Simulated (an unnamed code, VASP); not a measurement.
**Se: VASP beside the unnamed code**

INCAR

```
  PREC = Accurate
  ENCUT = 600
  EDIFF = 1E-7
  ISMEAR = -1
  SIGMA = 0.025
  LREAL = F
  LASPH = T
  NELM = 100
  ALGO = Normal
  ISIF = 3
  LWAVE = F
  LCHARG = F
  GGA = PE
  IBRION = 2
  NSW = 60
  EDIFFG = -0.01
```

File KPOINTS:

```
Automatic mesh
0
Gamma
  6 6 4
```

File POSCAR:

```
Se
1.0
    4.3662000000      0.0000000000      0.0000000000
   -2.1831000000      3.7812401180      0.0000000000
    0.0000000000      0.0000000000      4.9536000000
Se
3
Direct
    0.7743550000      0.7770590000      0.0023190000
    0.0012970000      0.2248720000      0.6661290000
    0.2256980000     -0.0024770000      0.3380270000
```

The input input.yaml:

```yaml
crystal:
  lattice:
    - [4.3662, 0.0, 0.0]
    - [-2.1831, 3.781240118, 0.0]
    - [0.0, 0.0, 4.9536]
  atoms:
    - { symbol: Se, position: [0.774355, 0.777059, 0.002319] }
    - { symbol: Se, position: [0.001297, 0.224872, 0.666129] }
    - { symbol: Se, position: [0.225698, -0.002477, 0.338027] }
hamiltonian:
  xc: pbe
  pseudopotentials: { kind: paw, core: large }
kpoints:
  mp_grid: { grid: [6, 6, 4] }
scf:
  occupations: { method: fermi_dirac, width: 0.025 }
output:
  forces: true
  stress: true
  write_density: true
  write_potential: true
  elf: true
  volumetric_format: npy
relax:
  f_tol: 0.01
  max_steps: 40
  cell: { stress_tol: 0.05 }
```

Change from the starting cell: atoms moved at random, drawn with an rms of 0.02 Å.

Alike in both runs: task relaxation of cell and atoms; functional PBE; k mesh 6 × 6 × 4; occupations fermi-dirac, width 0.025 eV; no spin polarisation.

```csv
,VASP,unnamed code
version,VASP 6.6.1,unnamed code
potentials or method,"VASP PAW PBE potentials, release 64 (Se)",unnamed-code PAW large core
plane-wave cutoff (eV),600,420
valence electrons in the cell,18,18
```

The unnamed code gave:

```
gap on the k mesh at the Fermi level, each at its own relaxed structure (eV)  : 1.02
relaxed volume (Å³/atom)                                                      : 29.72
relaxed length of the cell vector where the two differ most in proportion (Å) : 4.519
```

**Question.** What did VASP give for the same quantities?

**Answer.** gap on the k mesh at the Fermi level, each at its own relaxed structure (eV): 1.00; relaxed volume (Å³/atom): 29.68; relaxed length of the cell vector where the two differ most in proportion (Å): 4.511.

Noted on the unnamed code's run: the plane-wave basis is chosen anew once the cell has moved, so the energies of steps on either side of that aren't comparable.

Cost of the runs:

- unnamed code: 38 s of wall time on 2 threads of an Arm Neoverse V1, started by `dft run input.yaml --threads 2 --pin off --max-ram 5120MiB --backend cpu --events-out ev --progress --plain --runs-dir out`.

Each run was timed once on a shared host, so it is rough. The unnamed code's time covers its whole relaxation, of 7 steps. The unnamed code was a development build. These times show the scale of the cost.
